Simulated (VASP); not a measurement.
# K in VASP: single point with PBE

Aim: the single point of K with PBE.

Program: VASP 6.6.1. These are calculated values, not measurements. Logs are shortened: lines on timing, memory, paths and dates and some standing lists are left out, and cuts for length are marked.

## Step 1: The cell of the first run

The cell holds a sublattice, 1 atom: a = 7.774 Å, b = 7.774 Å, c = 7.774 Å, α = 60.00°, β = 60.00°, γ = 60.00°.

## Step 2: Single point, PBE

File INCAR:

```
ALGO = Normal
EDIFF = 1E-6
ENCUT = 400
GGA = PE
GGA_COMPAT = False
ISIF = 2
ISMEAR = 0
LASPH = True
LCHARG = True
LELF = True
LREAL = False
LVHAR = True
LWAVE = False
NBANDS = 10
NELM = 120
PREC = Accurate
SIGMA = 0.1
```

File KPOINTS:

```
k-points
0
Gamma
  4 4 4
```

File POSCAR:

```
K
1.0
    0.0000000000      5.4970300000      5.4970300000
    5.4970300000      0.0000000000      5.4970300000
    5.4970300000      5.4970300000      0.0000000000
K
1
Direct
    0.5000000000      0.5000000000      0.5000000000
```

Potentials or basis: VASP PAW PBE potentials, release 64 (K_sv).

Launch:

```console
cat potpaw_PBE.64/K_sv/POTCAR > POTCAR
mpirun -np 1 vasp_std > vasp.out
```

OUTCAR:

```text
EDIFF = 1E-6
   ENCUT = 400
   GGA = PE
   ISIF = 2
   ISMEAR = 0
   LASPH = True
   LREAL = False
   NELM = 120
   PREC = Accurate

 ion  position               nearest neighbor table
   1  0.500  0.500  0.500-

  LATTYP: Found a face centered cubic cell.
 ALAT       =    10.9940600000

  Lattice vectors:

 A1 = (   0.0000000000,   5.4970300000,   5.4970300000)
 A2 = (   5.4970300000,   0.0000000000,   5.4970300000)
 A3 = (   5.4970300000,   5.4970300000,   0.0000000000)

Analysis of symmetry for initial positions (statically):
=====================================================================
 Subroutine PRICEL returns:
 Original cell was already a primitive cell.

 Routine SETGRP: Setting up the symmetry group for a
 face centered cubic supercell.

 Subroutine GETGRP returns: Found 48 space group operations
 (whereof 48 operations were pure point group operations)
 out of a pool of 48 trial point group operations.

The static configuration has the point symmetry O_h .

Analysis of symmetry for dynamics (positions and initial velocities):
=====================================================================
 Subroutine PRICEL returns:
 Original cell was already a primitive cell.

 Routine SETGRP: Setting up the symmetry group for a
 face centered cubic supercell.

 Subroutine GETGRP returns: Found 48 space group operations
 (whereof 48 operations were pure point group operations)
 out of a pool of 48 trial point group operations.

The dynamic configuration has the point symmetry O_h .

 Subroutine INISYM returns: Found 48 space group operations
 (whereof 48 operations are pure point group operations),
 and found     1 'primitive' translations

----------------------------------------------------------------------------------------

                                     Primitive cell

  volume of cell :     332.2112

  direct lattice vectors                    reciprocal lattice vectors
     0.000000000  5.497030000  5.497030000    -0.090958208  0.090958208  0.090958208
     5.497030000  0.000000000  5.497030000     0.090958208 -0.090958208  0.090958208
     5.497030000  5.497030000  0.000000000     0.090958208  0.090958208 -0.090958208

  length of vectors
     7.773974379  7.773974379  7.773974379     0.157544238  0.157544238  0.157544238

  position of ions in fractional coordinates (direct lattice)
     0.500000000  0.500000000  0.500000000

  ion indices of the primitive-cell ions
   primitive index   ion index
                 1           1

----------------------------------------------------------------------------------------

 KPOINTS: k-points

Automatic generation of k-mesh.
 Grid dimensions read from file:
 generate k-points for:    4    4    4

 Generating k-lattice:

  Cartesian coordinates                     Fractional coordinates (reciprocal lattice)
    -0.022739552  0.022739552  0.022739552     0.250000000  0.000000000  0.000000000
     0.022739552 -0.022739552  0.022739552     0.000000000  0.250000000  0.000000000
     0.022739552  0.022739552 -0.022739552     0.000000000  0.000000000  0.250000000

  Length of vectors
     0.039386060  0.039386060  0.039386060

  Shift w.r.t. Gamma in fractional coordinates (k-lattice)
     0.000000000  0.000000000  0.000000000

 Subroutine IBZKPT returns following result:
 ===========================================

 Found      8 irreducible k-points:

 Following reciprocal coordinates:
            Coordinates               Weight
  0.000000  0.000000  0.000000      1.000000
  0.250000  0.000000  0.000000      8.000000
  0.500000  0.000000  0.000000      4.000000
  0.250000  0.250000  0.000000      6.000000
  0.500000  0.250000  0.000000     24.000000
 -0.250000  0.250000  0.000000     12.000000
  0.500000  0.500000  0.000000      3.000000
 -0.250000  0.500000  0.250000      6.000000
   k-points           NKPTS =      8   k-points in BZ     NKDIM =      8   number of bands    NBANDS=     10
   number of dos      NEDOS =    301   number of ions     NIONS =      1
   total plane-waves  NPLWV = 157464
   dimension x,y,z NGX =    54 NGY =   54 NGZ =   54
   dimension x,y,z NGXF=   108 NGYF=  108 NGZF=  108
   ions per type =               1
   NGX,Y,Z   is equivalent  to a cutoff of  11.55, 11.55, 11.55 a.u.
   NGXF,Y,Z  is equivalent  to a cutoff of  23.10, 23.10, 23.10 a.u.
 SYSTEM =  unknown system
   PREC   = accura    normal or accurate (medium, high low for compatibility)
   ISTART =      0    job   : 0-new  1-cont  2-samecut
   ICHARG =      2    charge: 1-file 2-atom 10-const
   ISPIN  =      1    spin polarized calculation?
   LNONCOLLINEAR =      F non collinear calculations
   LSORBIT =      F    spin-orbit coupling
   LASPH  =      T    aspherical Exc in radial PAW
   ENCUT  =  400.0 eV  29.40 Ry    5.42 a.u.  12.68 12.68 12.68*2*pi/ulx,y,z
   NELM   =    120;   NELMIN=  2; NELMDL= -5     # of ELM steps
   EDIFF  = 0.1E-05   stopping-criterion for ELM
   LREAL  =      F    real-space projection
   EDIFFG = 0.1E-04   stopping-criterion for IOM
   NSW    =      0    number of steps for IOM
   IBRION =     -1    ionic relax: 0-MD 1-quasi-New 2-CG
   NFREE  =      0    steps in history (QN), initial steepest desc. (CG)
   ISIF   =      2    stress and relaxation
   ISYM   =      2    0-nonsym 1-usesym 2-fastsym
   POTIM  = 0.5000    time-step for ionic-motion
   TEBEG  =    0.0;   TEEND  =   0.0 temperature during run
   PSTRESS=    0.0 pullay stress
   NELECT =       9.0000    total number of electrons
   NUPDOWN=      -1.0000    fix difference up-down
   EMIN   =  10.00;   EMAX   =-10.00  energy-range for DOS
   EFERMI =   0.00;   METHOD = LEGACY
   ISMEAR =     0;   SIGMA  =   0.10  broadening in eV -4-tet -1-fermi 0-gaus
   EFERMI_NEDOS =   21; number of points for ismear=-14 and -15
   IALGO  =     38    algorithm
   IMIX   =      4    mixing-type and parameters
     AMIX     =   0.40;   BMIX     =  1.00
     AMIX_MAG =   1.60;   BMIX_MAG =  1.00
  volume/ion in A,a.u.               =     332.21      2241.87
  Fermi-wavevector in a.u.,A,eV,Ry     =   0.491682  0.929144  3.289223  0.241751
  Thomas-Fermi vector in A             =   1.495189
   LORBIT       =      0    0 simple, 1 ext, 2 COOP (PROOUT), +10 PAW based schemes
   GGA     = PE    functional components
   LHFCALC =     F    Hartree Fock is set to
   AEXX    =    0.0000 exact exchange contribution
   IVDW    =     0    specifies the selected vdW correction
   LEPSILON=     F    determine dielectric tensor
   LRPA    =     F    only Hartree local field effects (RPA)
 non-spin polarized calculation
 Gauss-broadening in eV      SIGMA  =   0.10
  energy-cutoff  :      400.00
  volume of cell :      332.21
 maximum number of plane-waves:      6062
 NGX is ok and might be reduce to    54
   NGX = 25   NGY = 25   NGZ = 25

 number of electron       8.9999997 magnetization

 Free energy of the ion-electron system (eV)
  ---------------------------------------------------
  ext. energy  EPLUGINS =         0.00000000
  ---------------------------------------------------
  free energy    TOTEN  =        -0.29029090 eV

  energy without entropy =       -0.27100622  energy(sigma->0) =       -0.28064856

 E-fermi :  -1.6909     XC(G=0):  -2.9672

 val. band max:       -1.6987801678   @ k =   0.5000   0.0000   0.0000
 cond. band min:      -1.6177522782   @ k =   0.5000   0.2500   0.0000
 fundamental gap:      0.0810278895
 Fermi energy:        -1.6909038911

 k-point     1 :       0.0000    0.0000    0.0000
  band No.  band energies     occupation
      1     -34.9169      2.00000
      2     -18.3785      2.00000
      3     -18.3785      2.00000
      4     -18.3785      2.00000
      5      -2.3669      2.00000
      6       0.9911      0.00000
      7       0.9911      0.00000
      8       0.9911      0.00000
      9       1.1790      0.00000
     10       1.1790      0.00000

 k-point     2 :       0.2500    0.0000    0.0000
  band No.  band energies     occupation
      1     -34.9170      2.00000
      2     -18.3785      2.00000
      3     -18.3785      2.00000
      4     -18.3785      2.00000
      5      -2.1445      2.00000
      6      -0.1851      0.00000
      7       0.8240      0.00000
      8       0.8240      0.00000
      9       0.9461      0.00000
     10       1.2071      0.00000

 k-point     3 :       0.5000    0.0000    0.0000
  band No.  band energies     occupation
      1     -34.9170      2.00000
      2     -18.3786      2.00000
      3     -18.3785      2.00000
      4     -18.3785      2.00000
      5      -1.6988      1.08869
      6      -1.0574      0.00000
      7       0.8139      0.00000
      8       0.8586      0.00000
      9       0.8586      0.00000
     10       0.9097      0.00000

 k-point     4 :       0.2500    0.2500    0.0000
  band No.  band energies     occupation
      1     -34.9170      2.00000
      2     -18.3785      2.00000
      3     -18.3785      2.00000
      4     -18.3785      2.00000
      5      -2.0686      2.00000
      6       0.1713      0.00000
      7       0.4350      0.00000
      8       0.4350      0.00000
      9       0.4988      0.00000
     10       0.7178      0.00000

 k-point     5 :       0.5000    0.2500    0.0000
  band No.  band energies     occupation
      1     -34.9170      2.00000
      2     -18.3786      2.00000
      3     -18.3785      2.00000
      4     -18.3785      2.00000
      5      -1.6178      0.30089
      6      -0.7423      0.00000
      7      -0.1854      0.00000
      8       0.3779      0.00000
      9       0.4687      0.00000
     10       1.3483      0.00000

 k-point     6 :      -0.2500    0.2500    0.0000
  band No.  band energies     occupation
      1     -34.9170      2.00000
      2     -18.3785      2.00000
      3     -18.3785      2.00000
      4     -18.3785      2.00000
      5      -1.7976      1.86863
      6      -0.4740      0.00000
      7      -0.3165      0.00000
      8       0.6623      0.00000
      9       0.7750      0.00000
     10       1.4152      0.00000

 k-point     7 :       0.5000    0.5000    0.0000
  band No.  band energies     occupation
      1     -34.9170      2.00000
      2     -18.3786      2.00000
      3     -18.3785      2.00000
      4     -18.3785      2.00000
      5      -1.4110      0.00008
      6      -0.8658      0.00000
      7       0.1991      0.00000
      8       0.1991      0.00000
      9       0.2337      0.00000
     10       0.2564      0.00000

 k-point     8 :      -0.2500    0.5000    0.2500
  band No.  band energies     occupation
      1     -34.9170      2.00000
      2     -18.3785      2.00000
      3     -18.3785      2.00000
      4     -18.3785      2.00000
      5      -1.3471      0.00000
      6      -0.5891      0.00000
      7      -0.5891      0.00000
      8      -0.3932      0.00000
      9       1.3605      0.00000
     10       1.3766      0.00000

------------------------ aborting loop because EDIFF is reached ----------------------------------------

  FORCE on cell =-STRESS in cart. coord.  units (eV):
  Direction    XX          YY          ZZ          XY          YZ          ZX
  --------------------------------------------------------------------------------------
  -------------------------------------------------------------------------------------
  Total       -0.4653420     -0.4653420     -0.4653420      0.0000000      0.0000000     -0.0000000
  in kB       -2.2442358     -2.2442358     -2.2442358      0.0000000      0.0000000     -0.0000000
  external PRESSURE =      -2.2442358 kB  Pullay stress =       0.0000000 kB

 VOLUME and BASIS-vectors are now :
 -----------------------------------------------------------------------------
  energy-cutoff  :      400.00
  volume of cell :      332.21
      direct lattice vectors                 reciprocal lattice vectors
     0.000000000  5.497030000  5.497030000    -0.090958208  0.090958208  0.090958208
     5.497030000  0.000000000  5.497030000     0.090958208 -0.090958208  0.090958208
     5.497030000  5.497030000  0.000000000     0.090958208  0.090958208 -0.090958208

 POSITION                                       TOTAL-FORCE (eV/Angst)
 -----------------------------------------------------------------------------------
      5.49703      5.49703      5.49703         0.000000     -0.000000      0.000000
 -----------------------------------------------------------------------------------
    total drift:                                0.000000      0.000000     -0.000000

  FREE ENERGIE OF THE ION-ELECTRON SYSTEM (eV)
  ---------------------------------------------------
  free  energy   TOTEN  =        -0.2902908954 eV

  energy  without entropy=       -0.2710062228  energy(sigma->0) =       -0.28064856
```

Run time: 21 s. Hardware: 1 thread of Intel Xeon 6975P-C (Granite Rapids), shared host; peak memory 0.36 GiB.

Results:

```yaml
Free_energy: -0.2903 eV
Pressure: -0.2 GPa
```
